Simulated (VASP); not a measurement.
Wanted: the native input for a VASP 6.6.1 run.

```
Task                   : single point
Functional             : PBE
Potentials or basis    : VASP PAW PBE potentials, release 64 (Mg, Se)
Cutoff                 : 600 eV
k mesh                 : 4 × 4 × 4
Occupations            : gaussian, width 0.2 eV
Spin                   : no spin polarisation
Dipole correction      : no
Further INCAR settings : ALGO = Normal; EDIFF = 1e-06; NBANDS = 20
```

The structure of Mg7Se lies in POSCAR:

```
Mg7Se
1.0
   -4.8053768873      2.6897312626      3.8593007803
    4.8053768873     -2.6897312626      3.8593007803
    4.8053768873      2.6897312626     -3.8593007803
Mg Se
7 1
Direct
    0.3064378763      0.1391251451      0.8326872688
    0.6935621237      0.8608748549      0.1673127312
    0.6935621237      0.5262493924      0.8326872688
    0.3064378763      0.4737506076      0.1673127312
    0.5000000000      0.0000000000      0.5000000000
    0.0000000000      0.3508036219      0.3508036219
    0.0000000000      0.6491963781      0.6491963781
    0.0000000000      0.0000000000      0.0000000000
```

The cell was generated, and may not be a known phase.

These files were run (other wordings do the same):

INCAR

```
SYSTEM = Mg7Se
ALGO = Normal
EDIFF = 1E-6
ENCUT = 600
GGA = PE
GGA_COMPAT = .False.
ISIF = 2
ISMEAR = 0
LASPH = .True.
LCHARG = .False.
LREAL = .False.
LWAVE = .False.
NBANDS = 20
NELM = 120
PREC = Accurate
SIGMA = 0.2
```

KPOINTS

```
k-points
0
Gamma
  4 4 4
  0 0 0
```

Potentials or basis: VASP PAW PBE potentials, release 64 (Mg, Se).

Launch:

```sh
$ cat potpaw_PBE.64/Mg/POTCAR potpaw_PBE.64/Se/POTCAR > POTCAR
$ mpirun -np 1 vasp_std > vasp.out
```

Results of the run:

* Pressure: 0.1 GPa
* Largest force: 0.005 eV/Å
* Band gap on the k mesh: zero (bands 10 and 11 overlap by 0.69 eV)

Caveat: semilocal functionals underestimate gaps, and a narrow one can read as zero.

It took 96 s on 1 thread of Intel Xeon 8481C, with other jobs on the host, peak memory 0.43 GiB.
